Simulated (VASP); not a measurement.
# CrGe3 (Pm-3m) in VASP: single point with PBE

Aim: the single point of CrGe3 with PBE.

All numbers are computed with VASP 6.6.1; they aren't measurements. Logs are shortened: lines on timing, memory, paths and dates and some standing lists are left out, and cuts for length are marked.

## 1. The cell of the first run

Symmetry: Pm-3m, No. 221, cubic system. The conventional cell has a = 4.121 Å, b = 4.121 Å, c = 4.121 Å, α = 90.00°, β = 90.00°, γ = 90.00°. Cr (site symmetry m-3m) has 12 Ge at 2.91 Å within 3.8 Å. Within 3.8 Å of Ge (site symmetry 4/mmm) lie 4 Cr at 2.91 Å and 8 Ge at 2.91 Å.

The cell was generated, and may not be a known phase.

## 2. Single point, PBE, collinear spin, ferromagnetic start

Contents of INCAR:

```
SYSTEM = CrGe3
PREC = Accurate
ENCUT = 520
EDIFF = 1E-6
ISMEAR = 0
SIGMA = 0.1
LREAL = .FALSE.
LASPH = .TRUE.
NELM = 150
ALGO = Normal
ISIF = 2
LWAVE = .FALSE.
LCHARG = .FALSE.
ISPIN = 2
MAGMOM = 3.8 0 0 0
LORBIT = 11
LMAXMIX = 4
GGA = PE
NBANDS = 39
```

Contents of KPOINTS:

```
Automatic mesh
0
G
  12 12 12
  0 0 0
```

Contents of POSCAR:

```
CrGe3
1.0
    4.1213733204      0.0000000000      0.0000000000
    0.0000000000      4.1213733204      0.0000000000
    0.0000000000      0.0000000000      4.1213733204
Cr Ge
1 3
Direct
    0.0000000000      0.0000000000      0.0000000000
    0.5000000000      0.5000000000      0.0000000000
    0.5000000000      0.0000000000      0.5000000000
    0.0000000000      0.5000000000      0.5000000000
```

Potentials or basis: VASP PAW PBE potentials, release 64 (Cr_pv, Ge_d).

On the command line:

```sh
$ cat potpaw_PBE.64/Cr_pv/POTCAR potpaw_PBE.64/Ge_d/POTCAR > POTCAR
$ mpirun -np 1 vasp_std > vasp.out
```

OUTCAR:

```text
SYSTEM = CrGe3
   PREC = Accurate
   ENCUT = 520
   EDIFF = 1E-6
   ISMEAR = 0
   LREAL = .FALSE.
   LASPH = .TRUE.
   NELM = 150
   ISIF = 2
   ISPIN = 2
   LORBIT = 11
   GGA = PE

 ion  position               nearest neighbor table
   1  0.000  0.000  0.000-   2 2.91   3 2.91   4 2.91   3 2.91   4 2.91   2 2.91   4 2.91   4 2.91
                             2 2.91   3 2.91   3 2.91   2 2.91
   2  0.500  0.500  0.000-   1 2.91   3 2.91   4 2.91   3 2.91   4 2.91   1 2.91   3 2.91   3 2.91
                             1 2.91   4 2.91   4 2.91   1 2.91
   3  0.500  0.000  0.500-   1 2.91   2 2.91   4 2.91   1 2.91   2 2.91   2 2.91   4 2.91   2 2.91
                             1 2.91   4 2.91   1 2.91   4 2.91
   4  0.000  0.500  0.500-   1 2.91   2 2.91   3 2.91   1 2.91   2 2.91   1 2.91   3 2.91   1 2.91
                             2 2.91   3 2.91   2 2.91   3 2.91

  LATTYP: Found a simple cubic cell.
 ALAT       =     4.1213733204

  Lattice vectors:

 A1 = (   4.1213733204,   0.0000000000,   0.0000000000)
 A2 = (   0.0000000000,   4.1213733204,   0.0000000000)
 A3 = (   0.0000000000,   0.0000000000,   4.1213733204)

Analysis of symmetry for initial positions (statically):
=====================================================================
 Subroutine PRICEL returns:
 Original cell was already a primitive cell.

 Routine SETGRP: Setting up the symmetry group for a
 simple cubic supercell.

 Subroutine GETGRP returns: Found 48 space group operations
 (whereof 48 operations were pure point group operations)
 out of a pool of 48 trial point group operations.

The static configuration has the point symmetry O_h .

Analysis of symmetry for dynamics (positions and initial velocities):
=====================================================================
 Subroutine PRICEL returns:
 Original cell was already a primitive cell.

 Routine SETGRP: Setting up the symmetry group for a
 simple cubic supercell.

 Subroutine GETGRP returns: Found 48 space group operations
 (whereof 48 operations were pure point group operations)
 out of a pool of 48 trial point group operations.

The dynamic configuration has the point symmetry O_h .

Analysis of structural, dynamic, and magnetic symmetry:
=====================================================================
 Subroutine PRICEL returns:
 Original cell was already a primitive cell.

 Routine SETGRP: Setting up the symmetry group for a
 simple cubic supercell.

 Subroutine GETGRP returns: Found 48 space group operations
 (whereof 48 operations were pure point group operations)
 out of a pool of 48 trial point group operations.

The overall configuration has the point symmetry O_h .

 Subroutine INISYM returns: Found 48 space group operations
[... 132 lines left out ...]
 spin polarized calculation
 Gauss-broadening in eV      SIGMA  =   0.10
  energy-cutoff  :      520.00
  volume of cell :       70.00
 maximum number of plane-waves:      1924
 NGX is ok and might be reduce to    32

 number of electron      54.0000008 magnetization       3.6541142

 Free energy of the ion-electron system (eV)
  ---------------------------------------------------
  ext. energy  EPLUGINS =         0.00000000
  ---------------------------------------------------
  free energy    TOTEN  =       -21.76819451 eV

  energy without entropy =      -21.75803191  energy(sigma->0) =      -21.76311321

 E-fermi :   7.4969     XC(G=0): -11.5474

 val. band max:        7.4800121531   @ k =   0.2500   0.1667   0.0833
 cond. band min:       7.5004335884   @ k =   0.4167   0.2500   0.0000
 fundamental gap:      0.0204214353
 Fermi energy:         7.4968954110

 spin component 1

 k-point     1 :       0.0000    0.0000    0.0000
  band No.  band energies     occupation
      1     -36.5591      1.00000
      2     -36.5591      1.00000
      3     -36.5591      1.00000
      4     -17.3278      1.00000
      5     -17.3206      1.00000
      6     -17.3206      1.00000
[... 997 lines left out ...]
     38      13.8707      0.00000
     39      15.4023      0.00000

 [... further k-points ...]

 spin component 2

 k-point     1 :       0.0000    0.0000    0.0000
  band No.  band energies     occupation
      1     -33.1095      1.00000
      2     -33.1095      1.00000
      3     -33.1095      1.00000
      4     -17.3233      1.00000
      5     -17.3233      1.00000
      6     -17.3233      1.00000
[... 997 lines left out ...]
     38      15.9825      0.00000
     39      18.4993      0.00000

 [... further k-points ...]

------------------------ aborting loop because EDIFF is reached ----------------------------------------

  FORCE on cell =-STRESS in cart. coord.  units (eV):
  Direction    XX          YY          ZZ          XY          YZ          ZX
  --------------------------------------------------------------------------------------
  -------------------------------------------------------------------------------------
  Total       -0.0092153     -0.0092153     -0.0092153     -0.0000000      0.0000000      0.0000000
  in kB       -0.2109088     -0.2109088     -0.2109088     -0.0000000      0.0000000      0.0000000
  external PRESSURE =      -0.2109088 kB  Pullay stress =       0.0000000 kB

 VOLUME and BASIS-vectors are now :
 -----------------------------------------------------------------------------
  energy-cutoff  :      520.00
  volume of cell :       70.00
      direct lattice vectors                 reciprocal lattice vectors
     4.121373320  0.000000000  0.000000000     0.242637568  0.000000000  0.000000000
     0.000000000  4.121373320  0.000000000     0.000000000  0.242637568  0.000000000
     0.000000000  0.000000000  4.121373320     0.000000000  0.000000000  0.242637568

 POSITION                                       TOTAL-FORCE (eV/Angst)
 -----------------------------------------------------------------------------------
      0.00000      0.00000      0.00000         0.000000      0.000000      0.000000
      2.06069      2.06069      0.00000         0.000000      0.000000      0.000000
      2.06069      0.00000      2.06069         0.000000      0.000000      0.000000
      0.00000      2.06069      2.06069         0.000000      0.000000      0.000000
 -----------------------------------------------------------------------------------
    total drift:                                0.000000     -0.000000     -0.000000

  FREE ENERGIE OF THE ION-ELECTRON SYSTEM (eV)
  ---------------------------------------------------
  free  energy   TOTEN  =       -21.7681945103 eV

  energy  without entropy=      -21.7580319054  energy(sigma->0) =      -21.76311321

 total charge

# of ion       s       p       d       tot
------------------------------------------
    1        0.230   6.138   4.179  10.547
    2        1.236   0.982  10.030  12.248
    3        1.236   0.982  10.030  12.248
    4        1.236   0.982  10.030  12.248
--------------------------------------------------
tot          3.939   9.083  34.268  47.291

 magnetization (x)

# of ion       s       p       d       tot
------------------------------------------
    1        0.064   0.030   3.385   3.479
    2        0.015  -0.049   0.007  -0.027
    3        0.015  -0.049   0.007  -0.027
    4        0.015  -0.049   0.007  -0.027
--------------------------------------------------
tot          0.108  -0.116   3.406   3.397
```

stdout:

```text
POSCAR found type information on POSCAR CrGe
 POSCAR found :  2 types and       4 ions
 scaLAPACK will be used
 LDA part: xc-table for (Slater+PW92), standard interpolation
 POSCAR, INCAR and KPOINTS ok, starting setup
 FFT: planning ... GRIDC
 FFT: planning ... GRID_SOFT
 FFT: planning ... GRID
 WAVECAR not read
 entering main loop
```

Wall time 2.8 min (1 thread of Intel Xeon 6975P-C (Granite Rapids), shared host); peak memory 0.44 GiB.

Results:

| Quantity | Value |
| --- | --- |
| Free energy | -21.7682 eV |
| Pressure | 0.0 GPa |
| Net moment | 3.65 μB per cell |
| Site moments | Cr +3.48; Ge -0.03 μB |
| Valence electrons inside the program's atomic spheres | Cr 10.55; Ge 12.25 |

Caveat: an empty level that is flat over the whole mesh can mark a ghost state of the potentials, or a narrow d or f band.
